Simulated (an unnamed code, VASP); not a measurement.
**Two plane-wave programs on PtSeS4**

File INCAR:

```
SYSTEM = PtSeS4
PREC = Accurate
ENCUT = 600
EDIFF = 1E-7
ISMEAR = 0
SIGMA = 0.1
LREAL = .FALSE.
LASPH = .TRUE.
NELM = 80
ALGO = Normal
ISIF = 3
LWAVE = .FALSE.
LCHARG = .FALSE.
GGA = PE
IBRION = 2
NSW = 100
EDIFFG = -0.01
```

KPOINTS

```
Automatic mesh
0
G
  8 8 8
  0 0 0
```

Contents of POSCAR:

```
PtSeS4
1.0
    5.3544047928      0.0000000000      0.0000000000
    0.0000000000      5.3544047928      0.0000000000
    0.0000000000      0.0000000000      5.3544047928
Pt Se S
1 1 4
Direct
    0.0000000000      0.0000000000      0.0000000000
    0.5000000000      0.5000000000      0.5000000000
    0.2422187172      0.2422187172      0.2422187172
    0.2422187172      0.7577812828      0.7577812828
    0.7577812828      0.7577812828      0.2422187172
    0.7577812828      0.2422187172      0.7577812828
```

Input for the unnamed code:

```yaml
crystal:
  lattice:
    - [5.3544047928, 0.0, 0.0]
    - [0.0, 5.3544047928, 0.0]
    - [0.0, 0.0, 5.3544047928]
  atoms:
    - { symbol: Pt, position: [0.0, 0.0, 0.0] }
    - { symbol: Se, position: [0.5, 0.5, 0.5] }
    - { symbol: S, position: [0.2422187172, 0.2422187172, 0.2422187172] }
    - { symbol: S, position: [0.2422187172, 0.7577812828, 0.7577812828] }
    - { symbol: S, position: [0.7577812828, 0.7577812828, 0.2422187172] }
    - { symbol: S, position: [0.7577812828, 0.2422187172, 0.7577812828] }
basis:
  ecutwfc: 420
kpoints:
  mp_grid: { grid: [8, 8, 8] }
hamiltonian:
  xc: pbe
scf:
  occupations: { method: gaussian, width: 0.1 }
output:
  forces: true
  stress: true
  eigenvalues: true
relax:
  adjacent_minimum: "off"
  f_tol: 0.01
  max_steps: 80
  cell: { stress_tol: 0.05 }
```

Change from the starting cell: species swapped into the H4BrN type (P-43m, No. 215).

Alike in both runs: task relaxation of cell and atoms; functional PBE; k mesh 8 × 8 × 8; occupations gaussian, width 0.1 eV; no spin polarisation.

```csv
,VASP,unnamed code
version,VASP 6.6.1,unnamed code
potentials or method,"VASP PAW PBE potentials, release 64 (Pt, Se, S)","scalar-relativistic, plane waves, PAW"
plane-wave cutoff (eV),600,420
valence electrons in the cell,40,58
```

VASP gave:

```
gap on the k mesh at the Fermi level, each at its own relaxed structure (eV)  : none
relaxed volume (Å³/atom)                                                      : 25.52
relaxed length of the cell vector where the two differ most in proportion (Å) : 5.350
```

Problem. Which values does the unnamed code return?

Solution. gap on the k mesh at the Fermi level, each at its own relaxed structure (eV): none; relaxed volume (Å³/atom): 25.55; relaxed length of the cell vector where the two differ most in proportion (Å): 5.352.

A gap of «none» marks a metal or a gap that the smearing closes. VASP's potentials hold 40 valence electrons a cell and the unnamed code's 58, so a difference there can come from the potentials and not from the codes.

Neither program's run includes spin-orbit coupling.

How long it took:

|  | unnamed code | VASP |
| --- | --- | --- |
| wall time | 31 s | not given |
| run on | 1 thread | 1 core |
| processor | Intel Xeon Platinum 8488C (Sapphire Rapids) | Intel Xeon 8259CL |
| launch command | `dft run input.yaml --threads 1 --pin off --max-ram 2560MiB --backend cpu --events-out ev --progress --plain --runs-dir out` | `mpirun -np 1 vasp_std > vasp.out` |

Each run was timed once on a host shared with other jobs, which can slow it. The unnamed code's time covers its whole relaxation, of 3 steps. The unnamed code was a development build.
